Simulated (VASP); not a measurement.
# AlCu3 in VASP: further runs

AlCu3 is run at these levels: PBEsol; tasks: single point.

All numbers are computed with VASP 6.6.1; they aren't measurements. Logs are shortened: lines on timing, memory, paths and dates and some standing lists are left out, and cuts for length are marked.

### 1 The cell of the first run

The structure is cubic, space group Pm-3m (No. 221). Conventional cell: a = 3.685 Å, b = 3.685 Å, c = 3.685 Å, α = 90.00°, β = 90.00°, γ = 90.00°. Cu (site symmetry 4/mmm) has 8 Cu at 2.61 Å and 4 Al at 2.61 Å within 3.4 Å. Within 3.4 Å of Al (site symmetry m-3m) lie 12 Cu at 2.61 Å.

### 2 Single point, PBEsol (12.51 Å³/atom)

INCAR

```
SYSTEM = AlCu3
PREC = Accurate
ENCUT = 520
EDIFF = 1E-7
ISMEAR = -1
SIGMA = 0.05
LREAL = .False.
LASPH = .True.
NELM = 60
ALGO = Normal
ISIF = 2
LWAVE = .False.
LCHARG = .False.
GGA = PS
NBANDS = 26
```

KPOINTS

```
regular mesh
0
Gamma
  7 7 7
  0 0 0
```

POSCAR

```
AlCu3
1.0
    3.6852423784      0.0000000000      0.0000000000
    0.0000000000      3.6852423784      0.0000000000
    0.0000000000      0.0000000000      3.6852423784
Cu Al
3 1
Direct
    0.0000000000      0.5000000000      0.5000000000
    0.5000000000      0.0000000000      0.5000000000
    0.5000000000      0.5000000000      0.0000000000
    0.0000000000      0.0000000000      0.0000000000
```

Potentials or basis: VASP PAW PBE potentials, release 64 (Cu, Al).

Launch:

```
cat potpaw_PBE.64/Cu/POTCAR potpaw_PBE.64/Al/POTCAR > POTCAR
mpirun -np 1 vasp_std > vasp.out
```

OUTCAR:

```text
SYSTEM = AlCu3
   PREC = Accurate
   ENCUT = 520
   EDIFF = 1E-7
   ISMEAR = -1
   LREAL = .False.
   LASPH = .True.
   NELM = 60
   ISIF = 2
   GGA = PS

 ion  position               nearest neighbor table
   1  0.000  0.500  0.500-   2 2.61   3 2.61   4 2.61   3 2.61   4 2.61   2 2.61   4 2.61   4 2.61
                             2 2.61   3 2.61   3 2.61   2 2.61
   2  0.500  0.000  0.500-   1 2.61   3 2.61   4 2.61   3 2.61   4 2.61   1 2.61   3 2.61   3 2.61
                             1 2.61   4 2.61   4 2.61   1 2.61
   3  0.500  0.500  0.000-   1 2.61   2 2.61   4 2.61   1 2.61   2 2.61   2 2.61   4 2.61   2 2.61
                             1 2.61   4 2.61   1 2.61   4 2.61
   4  0.000  0.000  0.000-   1 2.61   2 2.61   3 2.61   1 2.61   2 2.61   1 2.61   3 2.61   1 2.61
                             2 2.61   3 2.61   2 2.61   3 2.61

  LATTYP: Found a simple cubic cell.
 ALAT       =     3.6852423784

  Lattice vectors:

 A1 = (   3.6852423784,   0.0000000000,   0.0000000000)
 A2 = (   0.0000000000,   3.6852423784,   0.0000000000)
 A3 = (   0.0000000000,   0.0000000000,   3.6852423784)

Analysis of symmetry for initial positions (statically):
=====================================================================
 Subroutine PRICEL returns:
 Original cell was already a primitive cell.

 Routine SETGRP: Setting up the symmetry group for a
 simple cubic supercell.

 Subroutine GETGRP returns: Found 48 space group operations
 (whereof 48 operations were pure point group operations)
 out of a pool of 48 trial point group operations.

The static configuration has the point symmetry O_h .

Analysis of symmetry for dynamics (positions and initial velocities):
=====================================================================
 Subroutine PRICEL returns:
 Original cell was already a primitive cell.

 Routine SETGRP: Setting up the symmetry group for a
 simple cubic supercell.

 Subroutine GETGRP returns: Found 48 space group operations
 (whereof 48 operations were pure point group operations)
 out of a pool of 48 trial point group operations.

The dynamic configuration has the point symmetry O_h .

 Subroutine INISYM returns: Found 48 space group operations
 (whereof 48 operations are pure point group operations),
 and found     1 'primitive' translations

----------------------------------------------------------------------------------------

                                     Primitive cell

  volume of cell :      50.0493

  direct lattice vectors                    reciprocal lattice vectors
     3.685242378  0.000000000  0.000000000     0.271352573  0.000000000  0.000000000
     0.000000000  3.685242378  0.000000000     0.000000000  0.271352573  0.000000000
     0.000000000  0.000000000  3.685242378     0.000000000  0.000000000  0.271352573

  length of vectors
     3.685242378  3.685242378  3.685242378     0.271352573  0.271352573  0.271352573

  position of ions in fractional coordinates (direct lattice)
     0.000000000  0.500000000  0.500000000
     0.500000000  0.000000000  0.500000000
     0.500000000  0.500000000  0.000000000
     0.000000000  0.000000000  0.000000000

  ion indices of the primitive-cell ions
   primitive index   ion index
                 1           1
                 2           2
                 3           3
                 4           4

----------------------------------------------------------------------------------------

 KPOINTS: regular mesh

Automatic generation of k-mesh.
 Grid dimensions read from file:
 generate k-points for:    7    7    7

 Generating k-lattice:

  Cartesian coordinates                     Fractional coordinates (reciprocal lattice)
     0.038764653  0.000000000  0.000000000     0.142857143  0.000000000  0.000000000
     0.000000000  0.038764653  0.000000000     0.000000000  0.142857143  0.000000000
     0.000000000  0.000000000  0.038764653     0.000000000  0.000000000  0.142857143

  Length of vectors
     0.038764653  0.038764653  0.038764653

  Shift w.r.t. Gamma in fractional coordinates (k-lattice)
     0.000000000  0.000000000  0.000000000

 Subroutine IBZKPT returns following result:
 ===========================================

 Found     20 irreducible k-points:

 Following reciprocal coordinates:
            Coordinates               Weight
  0.000000  0.000000  0.000000      1.000000
  0.142857  0.000000  0.000000      6.000000
  0.285714  0.000000  0.000000      6.000000
  0.428571  0.000000  0.000000      6.000000
  0.142857  0.142857  0.000000     12.000000
  0.285714  0.142857  0.000000     24.000000
[... 12 lines left out ...]
  0.428571  0.428571  0.285714     24.000000
  0.428571  0.428571  0.428571      8.000000
   k-points           NKPTS =     20   k-points in BZ     NKDIM =     20   number of bands    NBANDS=     26
   number of dos      NEDOS =    301   number of ions     NIONS =      4
   total plane-waves  NPLWV =  21952
   dimension x,y,z NGX =    28 NGY =   28 NGZ =   28
   dimension x,y,z NGXF=    56 NGYF=   56 NGZF=   56
   ions per type =               3   1
   NGX,Y,Z   is equivalent  to a cutoff of  12.63, 12.63, 12.63 a.u.
   NGXF,Y,Z  is equivalent  to a cutoff of  25.26, 25.26, 25.26 a.u.
 SYSTEM =  AlCu3
   PREC   = accura    normal or accurate (medium, high low for compatibility)
   ISTART =      0    job   : 0-new  1-cont  2-samecut
   ICHARG =      2    charge: 1-file 2-atom 10-const
   ISPIN  =      1    spin polarized calculation?
   LNONCOLLINEAR =      F non collinear calculations
   LSORBIT =      F    spin-orbit coupling
   LASPH  =      T    aspherical Exc in radial PAW
   ENCUT  =  520.0 eV  38.22 Ry    6.18 a.u.   6.85  6.85  6.85*2*pi/ulx,y,z
   NELM   =     60;   NELMIN=  2; NELMDL= -5     # of ELM steps
   EDIFF  = 0.1E-06   stopping-criterion for ELM
   LREAL  =      F    real-space projection
   EDIFFG = 0.1E-05   stopping-criterion for IOM
   NSW    =      0    number of steps for IOM
   IBRION =     -1    ionic relax: 0-MD 1-quasi-New 2-CG
   NFREE  =      0    steps in history (QN), initial steepest desc. (CG)
   ISIF   =      2    stress and relaxation
   ISYM   =      2    0-nonsym 1-usesym 2-fastsym
   POTIM  = 0.5000    time-step for ionic-motion
   TEBEG  =    0.0;   TEEND  =   0.0 temperature during run
   PSTRESS=    0.0 pullay stress
   NELECT =      36.0000    total number of electrons
   NUPDOWN=      -1.0000    fix difference up-down
   EMIN   =  10.00;   EMAX   =-10.00  energy-range for DOS
   EFERMI =   0.00;   METHOD = LEGACY
   ISMEAR =    -1;   SIGMA  =   0.05  broadening in eV -4-tet -1-fermi 0-gaus
   EFERMI_NEDOS =   21; number of points for ismear=-14 and -15
   IALGO  =     38    algorithm
   IMIX   =      4    mixing-type and parameters
     AMIX     =   0.40;   BMIX     =  1.00
     AMIX_MAG =   1.60;   BMIX_MAG =  1.00
  volume/ion in A,a.u.               =      12.51        84.44
  Fermi-wavevector in a.u.,A,eV,Ry     =   1.466818  2.771884 29.273689  2.151555
  Thomas-Fermi vector in A             =   2.582510
   LORBIT       =      0    0 simple, 1 ext, 2 COOP (PROOUT), +10 PAW based schemes
   GGA     = PS    functional components
   LHFCALC =     F    Hartree Fock is set to
   AEXX    =    0.0000 exact exchange contribution
   IVDW    =     0    specifies the selected vdW correction
   LEPSILON=     F    determine dielectric tensor
   LRPA    =     F    only Hartree local field effects (RPA)
 non-spin polarized calculation
  energy-cutoff  :      520.00
  volume of cell :       50.05
 maximum number of plane-waves:      1361
 NGX is ok and might be reduce to    28
   NGX = 13   NGY = 13   NGZ = 13

 number of electron      36.0000101 magnetization

 Free energy of the ion-electron system (eV)
  ---------------------------------------------------
  ext. energy  EPLUGINS =         0.00000000
  ---------------------------------------------------
  free energy    TOTEN  =       -17.78103447 eV

  energy without entropy =      -17.77691836  energy(sigma->0) =      -17.77897642

 E-fermi :   8.1333     XC(G=0): -12.2698

 val. band max:        7.8426354755   @ k =   0.0000   0.0000   0.0000
 cond. band min:       8.2019306045   @ k =   0.2857   0.1429   0.0000
 fundamental gap:      0.3592951290
 Fermi energy:         8.1333334654

 k-point     1 :       0.0000    0.0000    0.0000
  band No.  band energies     occupation
      1      -2.3053      2.00000
      2       2.9180      2.00000
      3       3.4604      2.00000
      4       3.4604      2.00000
      5       3.7167      2.00000
      6       3.7167      2.00000
[... 18 lines left out ...]
     25      18.3302      0.00000
     26      19.6440      0.00000

 k-point     2 :       0.1429    0.0000    0.0000
  band No.  band energies     occupation
      1      -2.0752      2.00000
      2       2.9610      2.00000
      3       3.3584      2.00000
      4       3.5789      2.00000
      5       3.7477      2.00000
      6       3.7477      2.00000
[... 18 lines left out ...]
     25      17.5803      0.00000
     26      18.5154      0.00000

 k-point     3 :       0.2857    0.0000    0.0000
  band No.  band energies     occupation
      1      -1.3976      2.00000
      2       2.4941      2.00000
      3       3.3492      2.00000
      4       3.8285      2.00000
      5       3.8285      2.00000
      6       3.8696      2.00000
[... 18 lines left out ...]
     25      16.7916      0.00000
     26      17.5339      0.00000

 k-point     4 :       0.4286    0.0000    0.0000
  band No.  band energies     occupation
      1      -0.3387      2.00000
      2       1.1892      2.00000
      3       3.5448      2.00000
      4       3.9108      2.00000
      5       3.9108      2.00000
      6       3.9800      2.00000
[... 18 lines left out ...]
     25      15.6594      0.00000
     26      20.8785      0.00000

 k-point     5 :       0.1429    0.1429    0.0000
  band No.  band energies     occupation
      1      -1.8473      2.00000
      2       3.0258      2.00000
      3       3.3634      2.00000
      4       3.5798      2.00000
      5       3.7312      2.00000
      6       3.7687      2.00000
[... 18 lines left out ...]
     25      17.4758      0.00000
     26      18.1988      0.00000

 k-point     6 :       0.2857    0.1429    0.0000
  band No.  band energies     occupation
      1      -1.1771      2.00000
      2       2.6331      2.00000
      3       3.3717      2.00000
      4       3.7644      2.00000
      5       3.7818      2.00000
      6       3.8947      2.00000
[... 311 lines left out ...]
 k-point    17 :       0.2857    0.2857    0.2857
  band No.  band energies     occupation
      1       0.2643      2.00000
      2       2.8477      2.00000
      3       3.4591      2.00000
      4       3.4591      2.00000
      5       3.9891      2.00000
      6       4.1925      2.00000
[... 18 lines left out ...]
     25      18.3107      0.00000
     26      18.9913      0.00000

 k-point    18 :       0.4286    0.2857    0.2857
  band No.  band energies     occupation
      1       1.1095      2.00000
      2       2.3917      2.00000
      3       3.0906      2.00000
      4       3.7510      2.00000
      5       4.0928      2.00000
      6       4.2459      2.00000
[... 18 lines left out ...]
     25      19.4260      0.00000
     26      20.9247      0.00000

 k-point    19 :       0.4286    0.4286    0.2857
  band No.  band energies     occupation
      1       1.6702      2.00000
      2       2.6864      2.00000
      3       2.9660      2.00000
      4       3.4659      2.00000
      5       4.3041      2.00000
      6       4.3471      2.00000
[... 18 lines left out ...]
     25      22.0407      0.00000
     26      22.0674      0.00000

 k-point    20 :       0.4286    0.4286    0.4286
  band No.  band energies     occupation
      1       1.8243      2.00000
      2       2.9415      2.00000
      3       3.2219      2.00000
      4       3.2219      2.00000
      5       4.5227      2.00000
      6       4.5227      2.00000
[... 18 lines left out ...]
     25      22.8631      0.00000
     26      24.1039      0.00000

------------------------ aborting loop because EDIFF is reached ----------------------------------------

  FORCE on cell =-STRESS in cart. coord.  units (eV):
  Direction    XX          YY          ZZ          XY          YZ          ZX
  --------------------------------------------------------------------------------------
  -------------------------------------------------------------------------------------
  Total       -1.7341379     -1.7341379     -1.7341379      0.0000000      0.0000000      0.0000000
  in kB      -55.5131732    -55.5131732    -55.5131732      0.0000000      0.0000000      0.0000000
  external PRESSURE =     -55.5131732 kB  Pullay stress =       0.0000000 kB

 VOLUME and BASIS-vectors are now :
 -----------------------------------------------------------------------------
  energy-cutoff  :      520.00
  volume of cell :       50.05
      direct lattice vectors                 reciprocal lattice vectors
     3.685242378  0.000000000  0.000000000     0.271352573  0.000000000  0.000000000
     0.000000000  3.685242378  0.000000000     0.000000000  0.271352573  0.000000000
     0.000000000  0.000000000  3.685242378     0.000000000  0.000000000  0.271352573

 POSITION                                       TOTAL-FORCE (eV/Angst)
 -----------------------------------------------------------------------------------
      0.00000      1.84262      1.84262         0.000000      0.000000      0.000000
      1.84262      0.00000      1.84262         0.000000      0.000000      0.000000
      1.84262      1.84262      0.00000         0.000000      0.000000      0.000000
      0.00000      0.00000      0.00000         0.000000      0.000000      0.000000
 -----------------------------------------------------------------------------------
    total drift:                                0.000000      0.000000      0.000000

  FREE ENERGIE OF THE ION-ELECTRON SYSTEM (eV)
  ---------------------------------------------------
  free  energy   TOTEN  =       -17.7810344737 eV

  energy  without entropy=      -17.7769183592  energy(sigma->0) =      -17.77897642
```

Wall time 45 s (1 thread of Intel Xeon 8259CL, shared host); peak memory 0.16 GiB.

What came out:

- Free energy: -17.7810 eV
- Pressure: -5.6 GPa
- Band gap on the k mesh: zero (bands 18 and 19 overlap by 4.42 eV)

Caveat: the cell stands under tension; the PAW data sets were made with another functional, which shifts forces and pressure a little.

(Continued in part 2 of 2.)
